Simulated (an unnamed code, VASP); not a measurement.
**TiO2 in VASP and in the unnamed code**

Contents of INCAR:

```
SYSTEM = TiO2
PREC = Accurate
ENCUT = 520
EDIFF = 1E-7
ISMEAR = 0
SIGMA = 0.05
LREAL = .FALSE.
LASPH = .TRUE.
NELM = 150
ALGO = Normal
ISIF = 2
LWAVE = .FALSE.
LCHARG = .FALSE.
LMAXMIX = 4
LDAU = .TRUE.
LDAUTYPE = 2
LDAUL = 2 -1
LDAUU = 4 0
LDAUJ = 0 0
LDAUPRINT = 1
GGA = PE
NBANDS = 33
```

File KPOINTS:

```
Automatic mesh
0
G
  6 6 6
  0 0 0
```

File POSCAR:

```
TiO2
1.0
    2.6701204572     -2.6701946565     -0.0199245427
    2.6701204572      2.6701946565     -0.0199245427
   -2.6338973555      0.0000000000      4.8568563500
Ti O
2 4
Direct
    0.1250069486      0.8749930514      0.2500000000
    0.8749930514      0.1250069486      0.7500000000
    0.3363578248      0.0863811001      0.6727253715
    0.6636421752      0.9136188999      0.3272746285
    0.9136188999      0.6636421752      0.8272746285
    0.0863811001      0.3363578248      0.1727253715
```

Input for the unnamed code:

```yaml
crystal:
  lattice:
    - [2.6701204572, -2.6701946565, -0.0199245427]
    - [2.6701204572, 2.6701946565, -0.0199245427]
    - [-2.6338973555, 0.0, 4.85685635]
  atoms:
    - { symbol: Ti, position: [0.1250069486, 0.8749930514, 0.25] }
    - { symbol: Ti, position: [0.8749930514, 0.1250069486, 0.75] }
    - { symbol: O, position: [0.3363578248, 0.0863811001, 0.6727253715] }
    - { symbol: O, position: [0.6636421752, 0.9136188999, 0.3272746285] }
    - { symbol: O, position: [0.9136188999, 0.6636421752, 0.8272746285] }
    - { symbol: O, position: [0.0863811001, 0.3363578248, 0.1727253715] }
basis:
  ecutwfc: 520.0
kpoints:
  mp_grid: { grid: [6, 6, 6] }
hamiltonian:
  xc: pbe
  pseudopotentials: { kind: paw, paw: { folder: soft_1 } }
  hubbard: { sites: [{ species: Ti, l: d, u_eff: 4.0 }] }
scf:
  occupations: { method: gaussian, width: 0.05 }
output:
  forces: true
  stress: true
  eigenvalues: true
```

Alike in both runs: task single point; functional PBE; k mesh 6 × 6 × 6; occupations gaussian, width 0.05 eV; no spin polarisation; Hubbard terms Ti d U = 4.0 eV.

```csv
,VASP,unnamed code
version,VASP 6.6.1,unnamed code
potentials or method,"VASP PAW PBE potentials, release 64 (Ti_sv, O)","scalar-relativistic, plane waves, PAW"
plane-wave cutoff (eV),520,520
valence electrons in the cell,48,48
```

The unnamed code gave:

```
gap on the k mesh at the Fermi level (eV)                     : 2.50
least direct gap on the mesh (eV)                             : 2.94
pressure (GPa)                                                : 4.4
traceless stress, the component that is largest in VASP (GPa) : -6.12
rms of the force components (eV/Å)                            : 0.309
```

Task: Which values does VASP return?

Result: gap on the k mesh at the Fermi level (eV): 2.55; least direct gap on the mesh (eV): 3.01; pressure (GPa): 9.0; traceless stress, the component that is largest in VASP (GPa): -7.53; rms of the force components (eV/Å): 0.252.

The programs project onto different local orbitals, so the same U acts differently, and such runs can settle in different states. Atom by atom the forces differ by 0.057 eV/Å (rms over components).

Run times:

- unnamed code: 7.6 s of wall time on 4 threads of an Arm Neoverse N1, started by `dft run input.yaml --threads 4 --pin off --max-ram 8192MiB --backend cpu --events-out ev --progress --plain --runs-dir out`.

Each run was timed once on a host shared with other jobs, which can slow it. A time includes anything else that the run computed. The unnamed code was a development build. These times show the scale of the cost.
